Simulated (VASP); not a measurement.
# BPH2 in VASP: further runs

Runs on BPH2. Level: PBE+D3(BJ). Tasks: single point.

Program: VASP 6.6.1. These are calculated values, not measurements. Logs are shortened: lines on timing, memory, paths and dates and some standing lists are left out, and cuts for length are marked.

## 1. The cell of the first run

The cell holds a slab with vacuum, 4 atoms: a = 3.119 Å, b = 3.119 Å, c = 32.000 Å, α = 90.00°, β = 90.00°, γ = 120.00°.

## 2. Single point, PBE+D3(BJ)

The input, INCAR:

```
PREC = Accurate
ENCUT = 420
EDIFF = 1E-6
ISMEAR = 0
SIGMA = 0.1
LREAL = False
LASPH = True
NELM = 120
ALGO = Normal
ISIF = 2
LWAVE = False
LCHARG = False
LDIPOL = True
IDIPOL = 3
DIPOL = 0.5 0.5 0.498
GGA = PE
IVDW = 12
NBANDS = 13
GGA_COMPAT = False
NELMDL = -8
```

The input, KPOINTS:

```
Automatic mesh
0
Gamma
  9 9 1
```

The input, POSCAR:

```
BPH2
1.0
    3.1190300000      0.0000000000      0.0000000000
   -1.5595150000      2.7011592152      0.0000000000
    0.0000000000      0.0000000000     32.0000000000
B P H
1 1 2
Direct
    0.3333333333      0.6666666667      0.5099479167
    0.6666666667      0.3333333333      0.4900520833
    0.3333333333      0.6666666667      0.5458854167
    0.6666666667      0.3333333333      0.4469270833
```

Potentials or basis: VASP PAW PBE potentials, release 64 (B, P, H).

Launch:

```
$ cat potpaw_PBE.64/B/POTCAR potpaw_PBE.64/P/POTCAR potpaw_PBE.64/H/POTCAR > POTCAR
$ mpirun -np 1 vasp_std > vasp.out
```

OUTCAR:

```text
PREC = Accurate
   ENCUT = 420
   EDIFF = 1E-6
   ISMEAR = 0
   LREAL = False
   LASPH = True
   NELM = 120
   ISIF = 2
   GGA = PE
   IVDW = 12
   NELMDL = -8
 IVDW          = 12

 ion  position               nearest neighbor table
   1  0.333  0.667  0.510-   3 1.15   2 1.91   2 1.91   2 1.91
   2  0.667  0.333  0.490-   4 1.38   1 1.91   1 1.91   1 1.91
   3  0.333  0.667  0.546-   1 1.15
   4  0.667  0.333  0.447-   2 1.38

  LATTYP: Found a hexagonal cell.
 ALAT       =     3.1190300000
 C/A-ratio  =    10.2595999397

  Lattice vectors:

 A1 = (   3.1190300000,   0.0000000000,   0.0000000000)
 A2 = (  -1.5595150000,   2.7011592152,   0.0000000000)
 A3 = (   0.0000000000,   0.0000000000,  32.0000000000)

Analysis of symmetry for initial positions (statically):
=====================================================================
 Subroutine PRICEL returns:
 Original cell was already a primitive cell.

 Routine SETGRP: Setting up the symmetry group for a
 hexagonal supercell.

 Subroutine GETGRP returns: Found  6 space group operations
 (whereof  6 operations were pure point group operations)
 out of a pool of 24 trial point group operations.

The static configuration has the point symmetry C_3v.

Analysis of symmetry for dynamics (positions and initial velocities):
=====================================================================
 Subroutine PRICEL returns:
 Original cell was already a primitive cell.

 Routine SETGRP: Setting up the symmetry group for a
 hexagonal supercell.

 Subroutine GETGRP returns: Found  6 space group operations
 (whereof  6 operations were pure point group operations)
 out of a pool of 24 trial point group operations.

The dynamic configuration has the point symmetry C_3v.

 Subroutine INISYM returns: Found  6 space group operations
 (whereof  6 operations are pure point group operations),
 and found     1 'primitive' translations

----------------------------------------------------------------------------------------

                                     Primitive cell

  volume of cell :     269.5999

  direct lattice vectors                    reciprocal lattice vectors
     3.119030000  0.000000000  0.000000000     0.320612498  0.185105712  0.000000000
    -1.559515000  2.701159215  0.000000000     0.000000000  0.370211424  0.000000000
     0.000000000  0.000000000 32.000000000     0.000000000  0.000000000  0.031250000

  length of vectors
     3.119030000  3.119030000 32.000000000     0.370211424  0.370211424  0.031250000

  position of ions in fractional coordinates (direct lattice)
     0.333333333  0.666666667  0.509947917
     0.666666667  0.333333333  0.490052083
     0.333333333  0.666666667  0.545885417
     0.666666667  0.333333333  0.446927083

[... 89 lines left out ...]
   LORBIT       =      0    0 simple, 1 ext, 2 COOP (PROOUT), +10 PAW based schemes
   GGA     = PE    functional components
   LHFCALC =     F    Hartree Fock is set to
   AEXX    =    0.0000 exact exchange contribution
   IVDW    =    12    specifies the selected vdW correction
   LEPSILON=     F    determine dielectric tensor
   LRPA    =     F    only Hartree local field effects (RPA)
 non-spin polarized calculation
 Gauss-broadening in eV      SIGMA  =   0.10
  energy-cutoff  :      420.00
  volume of cell :      269.60
 maximum number of plane-waves:      5305
 NGX is ok and might be reduce to    24
   NGX = 11   NGY = 11   NGZ =107

 dipolmoment           0.000000      0.000000     -0.000002 electrons x Angstroem

 number of electron      10.0000001 magnetization

 dipolmoment           0.000000      0.000000      0.070185 electrons x Angstroem

 Free energy of the ion-electron system (eV)
  ---------------------------------------------------
  ext. energy  EPLUGINS =         0.00000000
  ---------------------------------------------------
  free energy    TOTEN  =       -19.63999725 eV

  energy without entropy =      -19.63999725  energy(sigma->0) =      -19.63999725

 E-fermi :  -2.9884     XC(G=0):  -1.6499

 val. band max:       -3.4323844728   @ k =   0.0000   0.0000   0.0000
 cond. band min:      -0.4107287563   @ k =   0.0000   0.0000   0.0000
 fundamental gap:      3.0216557165
 Fermi energy:        -2.9884051515

 k-point     1 :       0.0000    0.0000    0.0000
  band No.  band energies     occupation
      1     -17.5268      2.00000
      2     -11.4225      2.00000
      3      -6.8153      2.00000
      4      -3.4324      2.00000
      5      -3.4324      2.00000
      6      -0.4107      0.00000
      7       0.4430      0.00000
      8       0.8633      0.00000
      9       1.2228      0.00000
     10       1.7752      0.00000
     11       1.9025      0.00000
     12       1.9036      0.00000
     13       1.9036      0.00000
[... 162 lines left out ...]
  band No.  band energies     occupation
      1     -14.0267      2.00000
      2     -11.2991      2.00000
      3      -8.9825      2.00000
      4      -8.2513      2.00000
      5      -6.9086      2.00000
      6       0.7197      0.00000
      7       2.1316      0.00000
      8       3.0183      0.00000
      9       5.7009      0.00000
     10       6.3777      0.00000
     11       6.5656      0.00000
     12       6.8410      0.00000
     13       7.1959      0.00000

------------------------ aborting loop because EDIFF is reached ----------------------------------------

 vacuum level on the upper side and lower side of the slab       (xc-potential included)         0.731        -0.747

 Edisp (eV)   -0.40256

 E8    (eV) :    -0.1423

  FORCE on cell =-STRESS in cart. coord.  units (eV):
  Direction    XX          YY          ZZ          XY          YZ          ZX
  --------------------------------------------------------------------------------------
  -------------------------------------------------------------------------------------
  Total       1.89140     1.89140     2.43334     0.00000     0.00000    -0.00000
  in kB      11.24023    11.24023    14.46083     0.00000     0.00000    -0.00000
  external pressure =       12.31 kB  Pullay stress =        0.00 kB

 VOLUME and BASIS-vectors are now :
 -----------------------------------------------------------------------------
  energy-cutoff  :      420.00
  volume of cell :      269.60
      direct lattice vectors                 reciprocal lattice vectors
     3.119030000  0.000000000  0.000000000     0.320612498  0.185105712  0.000000000
    -1.559515000  2.701159215  0.000000000     0.000000000  0.370211424  0.000000000
     0.000000000  0.000000000 32.000000000     0.000000000  0.000000000  0.031250000

 POSITION                                       TOTAL-FORCE (eV/Angst)
 -----------------------------------------------------------------------------------
     -0.00000      1.80077     16.31833        -0.000000      0.000000     -1.964934
      1.55952      0.90039     15.68167         0.000000     -0.000000      1.546740
     -0.00000      1.80077     17.46833        -0.000000     -0.000000      1.375164
      1.55952      0.90039     14.30167        -0.000000     -0.000000     -0.956971
 -----------------------------------------------------------------------------------
    total drift:                               -0.000000     -0.000000      0.000023

  FREE ENERGIE OF THE ION-ELECTRON SYSTEM (eV)
  ---------------------------------------------------
  free  energy   TOTEN  =       -20.0425614540 eV

  energy  without entropy=      -20.0425614540  energy(sigma->0) =      -20.04256145

 vacuum level on the upper side and lower side of the slab         1.836         0.329
```

Run time: 1.7 min. Hardware: 1 thread of Intel Xeon (Emerald Rapids), shared host; peak memory 0.35 GiB.

Results:

```yaml
Free_energy: -20.0426 eV
Largest_force: 1.965 eV/Å
Band_gap_on_the_k_mesh: 3.02 eV
Dispersion_energy_per_atom: -0.101 eV
```

Forces in eV/Å, atoms in the order of the input:
```
B    0.000  0.000 -1.965
P    0.000  0.000  1.547
H    0.000  0.000  1.375
H    0.000  0.000 -0.957
```

Levels at points of the mesh, in eV from the valence-band top:
```csv
k point,band 1,band 2,band 3,band 4,band 5,band 6,band 7,band 8,band 9,band 10
"(0.00, 0.00, 0.00)",-14.09,-7.99,-3.38,0.00,0.00,3.02,3.88,4.30,4.66,5.21
```

## 3. Single point, PBE+D3(BJ)

This run uses another cell than the first one.

The input, INCAR:

```
PREC     = Accurate       # precision mode
ENCUT    = 420            # plane-wave cutoff, eV
EDIFF    = 1E-6           # SCF threshold, eV
ISMEAR   = 0              # smearing method
SIGMA    = 0.02           # smearing width, eV
LREAL    = F              # projectors in reciprocal space
LASPH    = T              # aspherical terms in the spheres
NELM     = 120            # most SCF steps
ALGO     = Normal         # electronic algorithm
ISIF     = 2              # what is computed and relaxed
LWAVE    = F              # write WAVECAR
LCHARG   = F              # write CHGCAR
LDIPOL   = T            
IDIPOL   = 3            
DIPOL    = 0.5 0.5 0.498
GGA      = PE             # functional
IVDW     = 12             # dispersion correction
NBANDS   = 13             # bands
GGA_COMPAT= F            
NELMDL   = -8
```

KPOINTS is that of step 2.

The input, POSCAR:

```
BPH2
1.0
    3.2168789762      0.0000000000      0.0000000000
   -1.6084394881      2.7858989143      0.0000000000
    0.0000000000      0.0000000000     32.0000000000
B P H
1 1 2
Direct
    0.3333333333      0.6666666667      0.5086850218
    0.6666666667      0.3333333333      0.4911210781
    0.3333333333      0.6666666667      0.5464868586
    0.6666666667      0.3333333333      0.4465195414
```

Potentials or basis: VASP PAW PBE potentials, release 64 (B, P, H).

Launch:

```
$ cat potpaw_PBE.64/B/POTCAR potpaw_PBE.64/P/POTCAR potpaw_PBE.64/H/POTCAR > POTCAR
$ mpirun -np 1 vasp_std > vasp.out
```

OUTCAR:

```text
PREC = Accurate
   ENCUT = 420
   EDIFF = 1E-6
   ISMEAR = 0
   LREAL = F
   LASPH = T
   NELM = 120
   ISIF = 2
   GGA = PE
   IVDW = 12
   NELMDL = -8
 IVDW          = 12

 ion  position               nearest neighbor table
   1  0.333  0.667  0.509-   3 1.21   2 1.94   2 1.94   2 1.94
   2  0.667  0.333  0.491-   4 1.43   1 1.94   1 1.94   1 1.94
   3  0.333  0.667  0.546-   1 1.21
   4  0.667  0.333  0.447-   2 1.43

  LATTYP: Found a hexagonal cell.
 ALAT       =     3.2168789762
[... 387 lines left out ...]
  --------------------------------------------------------------------------------------
  -------------------------------------------------------------------------------------
  Total      -0.12297    -0.12297    -0.10534     0.00000     0.00000     0.00000
  in kB      -0.68699    -0.68699    -0.58849     0.00000     0.00000     0.00000
  external pressure =       -0.65 kB  Pullay stress =        0.00 kB

 VOLUME and BASIS-vectors are now :
 -----------------------------------------------------------------------------
  energy-cutoff  :      420.00
  volume of cell :      286.78
      direct lattice vectors                 reciprocal lattice vectors
     3.216878976  0.000000000  0.000000000     0.310860311  0.179475284  0.000000000
    -1.608439488  2.785898914  0.000000000     0.000000000  0.358950569  0.000000000
     0.000000000  0.000000000 32.000000000     0.000000000  0.000000000  0.031250000

 POSITION                                       TOTAL-FORCE (eV/Angst)
 -----------------------------------------------------------------------------------
     -0.00000      1.85727     16.27792         0.000000      0.000000     -0.018943
      1.60844      0.92863     15.71587        -0.000000     -0.000000     -0.029234
     -0.00000      1.85727     17.48758        -0.000000      0.000000      0.020516
      1.60844      0.92863     14.28863        -0.000000      0.000000      0.027661
 -----------------------------------------------------------------------------------
    total drift:                               -0.000000      0.000000     -0.000083

  FREE ENERGIE OF THE ION-ELECTRON SYSTEM (eV)
  ---------------------------------------------------
  free  energy   TOTEN  =       -20.1849751637 eV

  energy  without entropy=      -20.1849751637  energy(sigma->0) =      -20.18497516

 vacuum level on the upper side and lower side of the slab         1.671         0.419
```

stdout:

```text
POSCAR found type information on POSCAR B P H
 POSCAR found :  3 types and       4 ions
 scaLAPACK will be used
 LDA part: xc-table for (Slater+PW92), standard interpolation
 POSCAR, INCAR and KPOINTS ok, starting setup
 FFT: planning ... GRIDC
 FFT: planning ... GRID_SOFT
 FFT: planning ... GRID
 WAVECAR not read
 entering main loop
```

Run time: 60 s. Hardware: 1 thread of Intel Xeon 8481C, shared host; peak memory 0.35 GiB.

What came out:

```yaml
Free_energy: -20.1850 eV
Largest_force: 0.029 eV/Å
Band_gap_on_the_k_mesh: 3.63 eV (least direct gap 3.72 eV)
Dispersion_energy_per_atom: -0.094 eV
```

Forces on the atoms (eV/Å):
```
B    0.000  0.000 -0.019
P    0.000  0.000 -0.029
H    0.000  0.000  0.021
H    0.000  0.000  0.028
```

## 4. Single point, PBE+D3(BJ), non-collinear spin, zero start, spin-orbit coupling

This run uses another cell than the first one.

The input, INCAR:

```
  PREC = Accurate
  ENCUT = 420
  EDIFF = 1E-6
  ISMEAR = 0
  SIGMA = 0.02
  LREAL = F
  LASPH = T
  NELM = 200
  ALGO = Normal
  ISIF = 2
  LWAVE = F
  LCHARG = F
  MAGMOM = 0 0 0 0 0 0 0 0 0 0 0 0
  LORBIT = 11
  LSORBIT = T
  GGA_COMPAT = F
  LORBMOM = T
  LDIPOL = T
  IDIPOL = 3
  DIPOL = 0.5 0.5 0.498
  GGA = PE
  IVDW = 12
  NBANDS = 24
  NELMDL = -8
```

KPOINTS is that of step 3.

POSCAR is that of step 3.

Launch:

```
$ cat potpaw_PBE.64/B/POTCAR potpaw_PBE.64/P/POTCAR potpaw_PBE.64/H/POTCAR > POTCAR
$ mpirun -np 1 vasp_ncl > vasp.out
```

Run time: 8.8 min. Hardware: 1 thread of Intel Xeon 8481C, shared host; peak memory 0.92 GiB.

The run converged. Its results:

- Free energy: -20.1853 eV
- Largest force: 0.029 eV/Å
- Net moment: 0.00 μB per cell
- Valence electrons inside the program's atomic spheres: B 2.02; P 2.58; H 0.62, 0.60
- Dispersion energy per atom: -0.094 eV

Forces in eV/Å, atoms in the order of the input:
```
B    0.000  0.000 -0.019
P    0.000  0.000 -0.029
H    0.000  0.000  0.021
H    0.000  0.000  0.028
```

Moments on the atoms (μB; x, y, z):
```
B   0.00 0.00 0.00
P   0.00 0.00 0.00
H   0.00 0.00 0.00
H   0.00 0.00 0.00
```

## 5. Overview

| spin | cell | smearing | gap on the mesh (eV) | largest force (eV/Å) |
| --- | --- | --- | --- | --- |
| off | a = 3.119, b = 3.119, c = 32.000 Å, angles 90.0, 90.0, 120.0°, 4 atoms, atomic positions A | gaussian 0.1 eV | 3.02 | 1.96 |
| off | a = 3.217, b = 3.217, c = 32.000 Å, angles 90.0, 90.0, 120.0°, 4 atoms, atomic positions B | gaussian 0.02 eV | 3.63 | 0.03 |
| non-collinear, zero start, SOC | a = 3.217, b = 3.217, c = 32.000 Å, angles 90.0, 90.0, 120.0°, 4 atoms, atomic positions B | gaussian 0.02 eV | - | 0.03 |

Alike in all rows: task single point; level PBE+D3(BJ); potentials or basis VASP PAW PBE potentials, release 64 (B, P, H); k mesh 9 × 9 × 1; cutoff (eV) 420.

Total energies depend on the potentials used, so only differences within one code and one set of settings carry meaning.
